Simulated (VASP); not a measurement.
Wanted: the native input for a VASP 6.6.1 run.

```yaml
Task: single point
Functional: PBEsol
Potentials_or_basis: VASP PAW PBE potentials, release 64 (Cr_pv)
Cutoff: 520 eV
k_mesh: 26 × 26 × 26
Occupations: gaussian, width 0.1 eV
Spin: no spin polarisation
Dipole_correction: no
Further_INCAR_settings: ALGO = Fast; EDIFF = 1e-06; NBANDS = 19
```

The structure of Cr lies in POSCAR:

```
Cr
1.0
   -2.2201162574      2.2201162574      1.2024650556
    2.2201162574     -2.2201162574      1.2024650556
    2.2201162574      2.2201162574     -1.2024650556
Cr
2
Direct
    0.0000000000      0.0000000000      0.0000000000
    0.7500000000      0.2500000000      0.5000000000
```

These files were run (other wordings do the same):

INCAR

```
PREC = Accurate
ENCUT = 520
EDIFF = 1E-6
ISMEAR = 0
SIGMA = 0.1
LREAL = F
LASPH = T
NELM = 100
ALGO = Fast
ISIF = 2
LWAVE = F
LCHARG = F
GGA = PS
NBANDS = 19
```

KPOINTS

```
Automatic mesh
0
Gamma
  26 26 26
```

Potentials or basis: VASP PAW PBE potentials, release 64 (Cr_pv).

Launch:

```console
$ cat potpaw_PBE.64/Cr_pv/POTCAR > POTCAR
$ mpirun -np 1 vasp_std > vasp.out
```

Results of the run:

```yaml
Pressure: -0.3 GPa
Band_gap_on_the_k_mesh: zero (bands 12 and 13 overlap by 1.96 eV)
```

Caveat: the PAW data sets were made with another functional, which shifts forces and pressure a little; the run has no spin polarisation.

Run time: 7.1 min on 1 thread of Intel(R) Xeon(R) 6975P-C (Granite Rapids), with other jobs on the host, peak memory 0.56 GiB.
